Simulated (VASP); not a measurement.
LiSnH3: relaxation of cell and atoms with PBE

LiSnH3:

```
Li Sn H
1.0
     6.26383    0.00000    0.00000
    -3.13192    5.42464    0.00000
     0.00000    0.00000    5.26162
Li Sn H
2 2 6
Direct
  0.00000 0.00000 0.00000
  0.00000 0.00000 0.50000
  0.33333 0.66667 0.75000
  0.66667 0.33333 0.25000
  0.83333 0.66667 0.75000
  0.33333 0.16667 0.75000
  0.83333 0.16667 0.75000
  0.16667 0.33333 0.25000
  0.66667 0.83333 0.25000
  0.16667 0.83333 0.25000
```

* Program: VASP 6.6.1
* Task: relaxation of cell and atoms
* Functional: PBE
* Potentials or basis: VASP PAW PBE potentials, release 64 (Li_sv, Sn_d, H)
* Cutoff: 600 eV
* k mesh: 3 × 3 × 4
* Occupations: gaussian, width 0.1 eV
* Spin: no spin polarisation
* Dipole correction: no
* Further INCAR settings: ALGO = Normal; EDIFF = 1e-07; IBRION = 2; EDIFFG = -0.04; NSW = 90; ISIF = 3

```yaml
Relaxed_volume: 9.86 Å³/atom
Relaxed_cell: a = 4.989 Å, b = 4.989 Å, c = 4.576 Å, α = 90.00°, β = 90.00°, γ = 120.00°
Space_group_after_relaxing_to_0.1_Å: P6_3/mmc (No. 194)
Energy_gained_by_relaxing: 349.7 meV/atom
Ionic_steps: 9
Pressure_after_relaxing: -0.6 GPa
Largest_force_after_relaxing: 0.020 eV/Å
Band_gap_on_the_k_mesh: 0.33 eV (least direct gap 0.69 eV)
```

Forces in eV/Å, atoms in the order of the input:
```
Li   0.000  0.000  0.000
Li   0.000  0.000  0.000
Sn   0.000  0.000  0.000
Sn   0.000  0.000  0.000
H    0.000  0.020  0.000
H   -0.018 -0.010  0.000
H    0.018 -0.010  0.000
H    0.000 -0.020  0.000
H    0.018  0.010  0.000
H   -0.018  0.010  0.000
```

Step by step:
| step | energy change (eV) | largest force (eV/Å) | pressure (GPa) | volume (Å³) |
| --- | --- | --- | --- | --- |
| 1 | 0.0000 | 0.1479 | -9.21 | 178.78 |
| 2 | -1.4577 | 0.0643 | -8.82 | 153.47 |
| 3 | -3.2026 | 0.5970 | 4.48 | 92.01 |
| 4 | -3.3013 | 0.3023 | -0.57 | 104.51 |
| 5 | -3.3044 | 0.3383 | -0.22 | 103.13 |
| 6 | -3.3051 | 0.3743 | -0.01 | 101.89 |
| 7 | -3.3764 | 0.3140 | -0.80 | 101.11 |
| 8 | -3.4965 | 0.0042 | -0.59 | 98.75 |
| 9 | -3.4967 | 0.0202 | -0.55 | 98.64 |

Final structure:
```
Li Sn H
1.0
     4.98922    0.00000    0.00000
    -2.49461    4.32079    0.00000
     0.00000    0.00000    4.57552
Li Sn H
2 2 6
Cartesian
  0.0000 0.0000 0.0000
  0.0000 0.0000 2.2878
  0.0000 2.8805 3.4316
  2.4946 1.4403 1.1439
  2.4946 2.7925 3.4316
  1.3235 0.7641 3.4316
  3.6657 0.7641 3.4316
  0.0000 1.5283 1.1439
  1.1711 3.5567 1.1439
  -1.1711 3.5567 1.1439
```

Levels at points of the mesh, in eV from the valence-band top:
```csv
k point,band 17,band 18,band 19,band 20,band 21,band 22,band 23,band 24
"(0.00, 0.00, 0.00)",-2.94,-2.09,-2.09,-1.02,0.81,1.94,1.94,3.65
"(0.00, 0.00, 0.50)",-1.70,-1.70,-1.61,-1.61,0.36,0.36,0.36,0.36
```

Run time: 3.5 min on 1 thread of Intel(R) Xeon(R) 6975P-C (Granite Rapids) (shared host), peak memory 0.34 GiB.

Caveat: the cutoff is under 1.25 times the usual one of these potentials, so pressure, stress and relaxed cells hold a basis-set (Pulay) error; the volume moved by over 15 % at a fixed basis, so the end points are rough; spin-orbit coupling is left out, which moves the levels of the heavy elements. A k mesh can miss the band edges.
